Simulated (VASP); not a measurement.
# LiNbO3 (R-3c) in VASP: notebook

Runs on LiNbO3. Level: PBE. Tasks: single point.

Everything below comes from runs of VASP 6.6.1. Logs are shortened: lines on timing, memory, paths and dates and some standing lists are left out, and cuts for length are marked.

### Step 1. The cell of the first run

The structure is trigonal, space group R-3c (No. 167). Conventional cell: a = 5.112 Å, b = 5.112 Å, c = 14.402 Å, α = 90.00°, β = 90.00°, γ = 120.00°. Within 2.6 Å of Li (site symmetry 32) lie 3 O at 1.94 Å. Within 2.6 Å of Nb (site symmetry -3) lie 6 O at 2.00 Å. O (site symmetry 2) has 1 Li at 1.94 Å and 2 Nb at 2.00 Å within 2.6 Å.

### Step 2. Single point, PBE (10.86 Å³/atom, c/a of the conventional cell at fixed volume 2.8173)

Contents of INCAR:

```
ALGO     = Normal         # electronic algorithm
EDIFF    = 1E-6           # SCF threshold, eV
ENCUT    = 520            # plane-wave cutoff, eV
GGA      = PE             # functional
ISIF     = 2              # what is computed and relaxed
ISMEAR   = 0              # smearing method
LASPH    = True           # aspherical terms in the spheres
LCHARG   = True           # write CHGCAR
LELF     = True           # ELF
LREAL    = False          # projectors in reciprocal space
LVHAR    = True         
LWAVE    = False          # write WAVECAR
NBANDS   = 45             # bands
NELM     = 100            # most SCF steps
PREC     = Accurate       # precision mode
SIGMA    = 0.05           # smearing width, eV
```

Contents of KPOINTS:

```
k-points
0
Gamma
  6 6 6
```

Contents of POSCAR:

```
LiNbO3
1.0
    2.5559574486      1.4756827210      4.8005992799
   -2.5559574486      1.4756827210      4.8005992799
    0.0000000000     -2.9513654419      4.8005992799
Li Nb O
2 2 6
Direct
    0.2500000000      0.2500000000      0.2500000000
    0.7500000000      0.7500000000      0.7500000000
    0.0000000000      0.0000000000      0.0000000000
    0.5000000000      0.5000000000      0.5000000000
    0.1303353734      0.3696646266      0.7500000000
    0.7500000000      0.1303353734      0.3696646266
    0.3696646266      0.7500000000      0.1303353734
    0.8696646266      0.6303353734      0.2500000000
    0.2500000000      0.8696646266      0.6303353734
    0.6303353734      0.2500000000      0.8696646266
```

Potentials or basis: VASP PAW PBE potentials, release 64 (Li_sv, Nb_sv, O).

Started as:

```console
> cat potpaw_PBE.64/Li_sv/POTCAR potpaw_PBE.64/Nb_sv/POTCAR potpaw_PBE.64/O/POTCAR > POTCAR
> mpirun -np 1 vasp_std > vasp.out
```

OUTCAR:

```text
EDIFF = 1E-6
   ENCUT = 520
   GGA = PE
   ISIF = 2
   ISMEAR = 0
   LASPH = True
   LREAL = False
   NELM = 100
   PREC = Accurate

 ion  position               nearest neighbor table
   1  0.250  0.250  0.250-   9 1.94  10 1.94   8 1.94
   2  0.750  0.750  0.750-   6 1.94   7 1.94   5 1.94
   3  0.000  0.000  0.000-   6 2.00   9 2.00   8 2.00   5 2.00   7 2.00  10 2.00
   4  0.500  0.500  0.500-   7 2.00  10 2.00   8 2.00   5 2.00   9 2.00   6 2.00
   5  0.130  0.370  0.750-   2 1.94   3 2.00   4 2.00
   6  0.750  0.130  0.370-   2 1.94   3 2.00   4 2.00
   7  0.370  0.750  0.130-   2 1.94   4 2.00   3 2.00
   8  0.870  0.630  0.250-   1 1.94   3 2.00   4 2.00
   9  0.250  0.870  0.630-   1 1.94   3 2.00   4 2.00
  10  0.630  0.250  0.870-   1 1.94   4 2.00   3 2.00

  LATTYP: Found a trigonal (rhomboedric) cell.
 ALAT       =     5.6352738548
 COS(alpha) =     0.5885593643

  Lattice vectors:

 A1 = (   2.5559574486,   1.4756827210,   4.8005992799)
 A2 = (  -2.5559574486,   1.4756827210,   4.8005992799)
 A3 = (   0.0000000000,  -2.9513654419,   4.8005992799)

Analysis of symmetry for initial positions (statically):
=====================================================================
 Subroutine PRICEL returns:
 Original cell was already a primitive cell.

 Routine SETGRP: Setting up the symmetry group for a
 trigonal (rhombohedral) supercell.

 Subroutine GETGRP returns: Found 12 space group operations
 (whereof  6 operations were pure point group operations)
 out of a pool of 12 trial point group operations.

The static configuration has the point symmetry S_6 .
 The point group associated with its full space group is D_3d.

Analysis of symmetry for dynamics (positions and initial velocities):
=====================================================================
 Subroutine PRICEL returns:
 Original cell was already a primitive cell.

 Routine SETGRP: Setting up the symmetry group for a
 trigonal (rhombohedral) supercell.

 Subroutine GETGRP returns: Found 12 space group operations
 (whereof  6 operations were pure point group operations)
 out of a pool of 12 trial point group operations.

The dynamic configuration has the point symmetry S_6 .
 The point group associated with its full space group is D_3d.

 Subroutine INISYM returns: Found 12 space group operations
 (whereof  6 operations are pure point group operations),
 and found     1 'primitive' translations

----------------------------------------------------------------------------------------

                                     Primitive cell

  volume of cell :     108.6409

  direct lattice vectors                    reciprocal lattice vectors
     2.555957449  1.475682721  4.800599280     0.195621410  0.112942074  0.069435775
    -2.555957449  1.475682721  4.800599280    -0.195621410  0.112942074  0.069435775
     0.000000000 -2.951365442  4.800599280     0.000000000 -0.225884147  0.069435775

  length of vectors
     5.635273855  5.635273855  5.635273855     0.236315414  0.236315414  0.236315414

  position of ions in fractional coordinates (direct lattice)
     0.250000000  0.250000000  0.250000000
     0.750000000  0.750000000  0.750000000
     0.000000000  0.000000000  0.000000000
     0.500000000  0.500000000  0.500000000
     0.130335373  0.369664627  0.750000000
     0.750000000  0.130335373  0.369664627
     0.369664627  0.750000000  0.130335373
     0.869664627  0.630335373  0.250000000
     0.250000000  0.869664627  0.630335373
     0.630335373  0.250000000  0.869664627

  ion indices of the primitive-cell ions
   primitive index   ion index
                 1           1
                 2           2
                 3           3
                 4           4
                 5           5
                 6           6
                 7           7
                 8           8
                 9           9
                10          10

----------------------------------------------------------------------------------------

 KPOINTS: k-points

Automatic generation of k-mesh.
 Grid dimensions read from file:
 generate k-points for:    6    6    6

 Generating k-lattice:

  Cartesian coordinates                     Fractional coordinates (reciprocal lattice)
     0.032603568  0.018823679  0.011572629     0.166666667  0.000000000  0.000000000
    -0.032603568  0.018823679  0.011572629     0.000000000  0.166666667  0.000000000
     0.000000000 -0.037647358  0.011572629    -0.000000000 -0.000000000  0.166666667

  Length of vectors
     0.039385902  0.039385902  0.039385902

  Shift w.r.t. Gamma in fractional coordinates (k-lattice)
     0.000000000  0.000000000  0.000000000

 Subroutine IBZKPT returns following result:
 ===========================================

 Found     32 irreducible k-points:

 Following reciprocal coordinates:
            Coordinates               Weight
  0.000000  0.000000  0.000000      1.000000
  0.166667  0.000000  0.000000      6.000000
  0.333333  0.000000  0.000000      6.000000
  0.500000  0.000000  0.000000      3.000000
  0.166667  0.166667  0.000000      6.000000
  0.333333  0.166667 -0.000000     12.000000
[... 16 lines left out ...]
  0.500000  0.500000  0.166667      6.000000
 -0.333333  0.500000  0.166667     12.000000
 [... further k-points ...]
   k-points           NKPTS =     32   k-points in BZ     NKDIM =     32   number of bands    NBANDS=     45
   number of dos      NEDOS =    301   number of ions     NIONS =     10
   total plane-waves  NPLWV =  74088
   dimension x,y,z NGX =    42 NGY =   42 NGZ =   42
   dimension x,y,z NGXF=    84 NGYF=   84 NGZF=   84
   ions per type =               2   2   6
   NGX,Y,Z   is equivalent  to a cutoff of  12.39, 12.39, 12.39 a.u.
   NGXF,Y,Z  is equivalent  to a cutoff of  24.78, 24.78, 24.78 a.u.
 SYSTEM =  unknown system
   PREC   = accura    normal or accurate (medium, high low for compatibility)
   ISTART =      0    job   : 0-new  1-cont  2-samecut
   ICHARG =      2    charge: 1-file 2-atom 10-const
   ISPIN  =      1    spin polarized calculation?
   LNONCOLLINEAR =      F non collinear calculations
   LSORBIT =      F    spin-orbit coupling
   LASPH  =      T    aspherical Exc in radial PAW
   ENCUT  =  520.0 eV  38.22 Ry    6.18 a.u.  10.48 10.48 10.48*2*pi/ulx,y,z
   NELM   =    100;   NELMIN=  2; NELMDL= -5     # of ELM steps
   EDIFF  = 0.1E-05   stopping-criterion for ELM
   LREAL  =      F    real-space projection
   EDIFFG = 0.1E-04   stopping-criterion for IOM
   NSW    =      0    number of steps for IOM
   IBRION =     -1    ionic relax: 0-MD 1-quasi-New 2-CG
   NFREE  =      0    steps in history (QN), initial steepest desc. (CG)
   ISIF   =      2    stress and relaxation
   ISYM   =      2    0-nonsym 1-usesym 2-fastsym
   POTIM  = 0.5000    time-step for ionic-motion
   TEBEG  =    0.0;   TEEND  =   0.0 temperature during run
   PSTRESS=    0.0 pullay stress
   NELECT =      68.0000    total number of electrons
   NUPDOWN=      -1.0000    fix difference up-down
   EMIN   =  10.00;   EMAX   =-10.00  energy-range for DOS
   EFERMI =   0.00;   METHOD = LEGACY
   ISMEAR =     0;   SIGMA  =   0.05  broadening in eV -4-tet -1-fermi 0-gaus
   EFERMI_NEDOS =   21; number of points for ismear=-14 and -15
   IALGO  =     38    algorithm
   IMIX   =      4    mixing-type and parameters
     AMIX     =   0.40;   BMIX     =  1.00
     AMIX_MAG =   1.60;   BMIX_MAG =  1.00
  volume/ion in A,a.u.               =      10.86        73.31
  Fermi-wavevector in a.u.,A,eV,Ry     =   1.400383  2.646339 26.681995  1.961071
  Thomas-Fermi vector in A             =   2.523349
   LORBIT       =      0    0 simple, 1 ext, 2 COOP (PROOUT), +10 PAW based schemes
   GGA     = PE    functional components
   LHFCALC =     F    Hartree Fock is set to
   AEXX    =    0.0000 exact exchange contribution
   IVDW    =     0    specifies the selected vdW correction
   LEPSILON=     F    determine dielectric tensor
   LRPA    =     F    only Hartree local field effects (RPA)
 non-spin polarized calculation
 Gauss-broadening in eV      SIGMA  =   0.05
  energy-cutoff  :      520.00
  volume of cell :      108.64
 maximum number of plane-waves:      2955
 NGX is ok and might be reduce to    42

 number of electron      68.0000011 magnetization

 Free energy of the ion-electron system (eV)
  ---------------------------------------------------
  ext. energy  EPLUGINS =         0.00000000
  ---------------------------------------------------
  free energy    TOTEN  =       -79.58718829 eV

  energy without entropy =      -79.58718829  energy(sigma->0) =      -79.58718829

 E-fermi :   3.8261     XC(G=0): -10.6755

 val. band max:        3.5597981054   @ k =  -0.1667   0.1667   0.0000
 cond. band min:       5.9418837998   @ k =   0.5000   0.5000   0.0000
 fundamental gap:      2.3820856944
 Fermi energy:         3.8261271863

 k-point     1 :       0.0000    0.0000    0.0000
  band No.  band energies     occupation
      1     -51.0439      2.00000
      2     -51.0304      2.00000
      3     -39.2646      2.00000
      4     -39.2629      2.00000
      5     -27.2424      2.00000
      6     -27.2424      2.00000
[... 37 lines left out ...]
     44      14.2889      0.00000
     45      14.7015      0.00000

 k-point     2 :       0.1667    0.0000    0.0000
  band No.  band energies     occupation
      1     -51.0430      2.00000
      2     -51.0313      2.00000
      3     -39.2645      2.00000
      4     -39.2630      2.00000
      5     -27.2337      2.00000
      6     -27.2331      2.00000
[... 37 lines left out ...]
     44      13.9056      0.00000
     45      13.9524      0.00000

 k-point     3 :       0.3333    0.0000    0.0000
  band No.  band energies     occupation
      1     -51.0405      2.00000
      2     -51.0338      2.00000
      3     -39.2642      2.00000
      4     -39.2633      2.00000
      5     -27.2091      2.00000
      6     -27.2074      2.00000
[... 37 lines left out ...]
     44      13.1326      0.00000
     45      13.3051      0.00000

 k-point     4 :       0.5000    0.0000    0.0000
  band No.  band energies     occupation
      1     -51.0371      2.00000
      2     -51.0371      2.00000
      3     -39.2637      2.00000
      4     -39.2637      2.00000
      5     -27.1736      2.00000
      6     -27.1736      2.00000
[... 901 lines left out ...]
     44      13.0072      0.00000
     45      13.4868      0.00000

 k-point    23 :       0.5000    0.5000    0.1667
  band No.  band energies     occupation
      1     -51.0390      2.00000
      2     -51.0352      2.00000
      3     -39.2640      2.00000
      4     -39.2634      2.00000
      5     -27.2422      2.00000
      6     -27.2397      2.00000
[... 37 lines left out ...]
     44      13.1274      0.00000
     45      13.4087      0.00000

 k-point    24 :      -0.3333    0.5000    0.1667
  band No.  band energies     occupation
      1     -51.0382      2.00000
      2     -51.0360      2.00000
      3     -39.2639      2.00000
      4     -39.2636      2.00000
      5     -27.2517      2.00000
      6     -27.2480      2.00000
[... 37 lines left out ...]
     44      13.2082      0.00000
     45      13.5374      0.00000

 [... further k-points ...]

------------------------ aborting loop because EDIFF is reached ----------------------------------------

  FORCE on cell =-STRESS in cart. coord.  units (eV):
  Direction    XX          YY          ZZ          XY          YZ          ZX
  --------------------------------------------------------------------------------------
  -------------------------------------------------------------------------------------
  Total        2.4480702      2.4480702     -4.9434175     -0.0000000     -0.0000000      0.0000000
  in kB       36.1028208     36.1028208    -72.9028579     -0.0000000     -0.0000000      0.0000000
  external PRESSURE =      -0.2324054 kB  Pullay stress =       0.0000000 kB

 VOLUME and BASIS-vectors are now :
 -----------------------------------------------------------------------------
  energy-cutoff  :      520.00
  volume of cell :      108.64
      direct lattice vectors                 reciprocal lattice vectors
     2.555957449  1.475682721  4.800599280     0.195621410  0.112942074  0.069435775
    -2.555957449  1.475682721  4.800599280    -0.195621410  0.112942074  0.069435775
     0.000000000 -2.951365442  4.800599280     0.000000000 -0.225884147  0.069435775

 POSITION                                       TOTAL-FORCE (eV/Angst)
 -----------------------------------------------------------------------------------
      0.00000      0.00000      3.60045         0.000000      0.000000     -0.000000
      0.00000      0.00000     10.80135         0.000000      0.000000     -0.000000
      0.00000      0.00000      0.00000         0.000000      0.000000     -0.000000
      0.00000      0.00000      7.20090         0.000000      0.000000     -0.000000
     -0.61172     -1.47568      6.00075        -0.057488      0.000000      0.000000
      1.58384      0.20808      6.00075         0.028744     -0.049786     -0.000000
     -0.97212      1.26760      6.00075         0.028744      0.049786     -0.000000
      0.61172      1.47568      8.40105         0.057488      0.000000      0.000000
     -1.58384     -0.20808      8.40105        -0.028744      0.049786     -0.000000
      0.97212     -1.26760      8.40105        -0.028744     -0.049786     -0.000000
 -----------------------------------------------------------------------------------
    total drift:                               -0.000000     -0.000000     -0.000000

  FREE ENERGIE OF THE ION-ELECTRON SYSTEM (eV)
  ---------------------------------------------------
  free  energy   TOTEN  =       -79.5871882945 eV

  energy  without entropy=      -79.5871882945  energy(sigma->0) =      -79.58718829
```

Run time: 4.5 min. Hardware: 1 thread of Oxide Virtual Turin-like, shared host; peak memory 0.28 GiB.

Results:

```yaml
Free_energy: -79.5872 eV
Largest_force: 0.057 eV/Å
Band_gap_on_the_k_mesh: 2.38 eV (least direct gap 2.53 eV)
```

Forces in eV/Å, atoms in the order of the input:
```
Li   0.000  0.000  0.000
Li   0.000  0.000  0.000
Nb   0.000  0.000  0.000
Nb   0.000  0.000  0.000
O   -0.057  0.000  0.000
O    0.029 -0.050  0.000
O    0.029  0.050  0.000
O    0.057  0.000  0.000
O   -0.029  0.050  0.000
O   -0.029 -0.050  0.000
```

Caveat: the cell differs from its parent crystal (c/a of the conventional cell at fixed volume 2.8173); the cutoff is under 1.25 times the usual one of these potentials, so pressure, stress and relaxed cells hold a basis-set (Pulay) error. A k mesh can miss the band edges.

### Step 3. Single point, PBE

Contents of INCAR:

```
SYSTEM = LiNbO3
PREC     = Accurate       ! precision mode
ENCUT    = 520            ! plane-wave cutoff, eV
EDIFF    = 1E-6           ! SCF threshold, eV
ISMEAR   = 0              ! smearing method
SIGMA    = 0.05           ! smearing width, eV
LREAL    = .False.        ! projectors in reciprocal space
LASPH    = .True.         ! aspherical terms in the spheres
NELM     = 80             ! most SCF steps
ALGO     = Normal         ! electronic algorithm
ISIF     = 2              ! what is computed and relaxed
LWAVE    = .False.        ! write WAVECAR
LCHARG   = .False.        ! write CHGCAR
GGA      = PE             ! functional
NBANDS   = 45             ! bands
```

Contents of KPOINTS:

```
Automatic mesh
0
Gamma
  6 6 6
  0 0 0
```

Contents of POSCAR:

```
LiNbO3
1.0
    2.5048192932      1.4461580933      4.9986173815
   -2.5048192932      1.4461580933      4.9986173815
    0.0000000000     -2.8923161864      4.9986173816
Li Nb O
2 2 6
Direct
    0.2500000000      0.2500000000      0.2500000000
    0.7500000000      0.7500000000      0.7500000000
    0.0000000000      0.0000000000      0.0000000000
    0.5000000000      0.5000000000      0.5000000000
    0.1207624291      0.3792375709      0.7500000000
    0.7500000000      0.1207624291      0.3792375709
    0.3792375709      0.7500000000      0.1207624291
    0.8792375709      0.6207624291      0.2500000000
    0.2500000000      0.8792375709      0.6207624291
    0.6207624291      0.2500000000      0.8792375709
```

Potentials or basis: VASP PAW PBE potentials, release 64 (Li_sv, Nb_sv, O).

Started as:

```console
> cat potpaw_PBE.64/Li_sv/POTCAR potpaw_PBE.64/Nb_sv/POTCAR potpaw_PBE.64/O/POTCAR > POTCAR
> mpirun -np 1 vasp_std > vasp.out
```

Run time: 5.7 min. Hardware: 1 thread of Oxide Virtual Turin-like, shared host; peak memory 0.34 GiB.

The run converged. Its results:

```
Free energy            : -79.1023 eV
Largest force          : 0.388 eV/Å
Band gap on the k mesh : 2.19 eV (least direct gap 2.25 eV)
```

Forces on the atoms (eV/Å):
```
Li   0.000  0.000  0.000
Li   0.000  0.000  0.000
Nb   0.000  0.000  0.000
Nb   0.000  0.000  0.000
O    0.388  0.000  0.000
O   -0.194  0.336  0.000
O   -0.194 -0.336  0.000
O   -0.388  0.000  0.000
O    0.194 -0.336  0.000
O    0.194  0.336  0.000
```

Levels at points of the mesh, in eV from the valence-band top:
| k point | band 32 | band 33 | band 34 | band 35 | band 36 | band 37 |
| --- | --- | --- | --- | --- | --- | --- |
| (0.00, 0.00, 0.00) | -0.22 | 0.00 | 0.00 | 2.25 | 2.25 | 2.78 |
| (0.50, 0.00, 0.00) | -0.44 | -0.27 | -0.27 | 3.64 | 3.64 | 3.73 |
| (0.50, 0.50, 0.00) | -0.68 | -0.35 | -0.28 | 2.19 | 3.20 | 3.55 |
| (0.50, 0.50, 0.50) | -0.12 | -0.12 | -0.12 | 4.00 | 4.00 | 4.00 |

Caveat: the cell differs from its parent crystal (atoms shifted along a free coordinate, c/a of the conventional cell at fixed volume 2.9934); the cutoff is under 1.25 times the usual one of these potentials, so pressure, stress and relaxed cells hold a basis-set (Pulay) error.

[end of part 1 of 2]
